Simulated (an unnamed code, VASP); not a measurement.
**Two plane-wave programs on TiW**

```xyz
2
Lattice="1.5937 -2.2546 0.0000 1.5937 2.2546 0.0000 0.0000 0.0000 4.4681" Properties=species:S:1:pos:R:3 pbc="T T T"
Ti    0.0000    0.0000    0.0000
W     1.5937    0.0000    2.2341
```

Alike in both runs: task single point; functional LDA; k mesh 18 × 18 × 12; occupations gaussian, width 0.15 eV; no spin polarisation.

|  | VASP | unnamed code |
| --- | --- | --- |
| version | VASP 6.6.1 | unnamed code |
| potentials or method | VASP PAW LDA potentials, release 64 (Ti_sv, W_sv) | scalar-relativistic, plane waves, PAW |
| plane-wave cutoff (eV) | 520 | 420 |
| valence electrons in the cell | 26 | 26 |

```tsv
	VASP	unnamed code	unnamed code less VASP
gap on the k mesh at the Fermi level (eV)	none	none	-
pressure (GPa)	-9.7	-10.3	-0.63
traceless stress, the component that is largest in VASP (GPa)	1.30	1.21	-0.086
```

LDA's correlation is that of Perdew and Zunger in VASP and of Perdew and Wang (1992) in the unnamed code. A gap of «none» marks a metal or a gap that the smearing closes.

Spin-orbit coupling is off throughout.
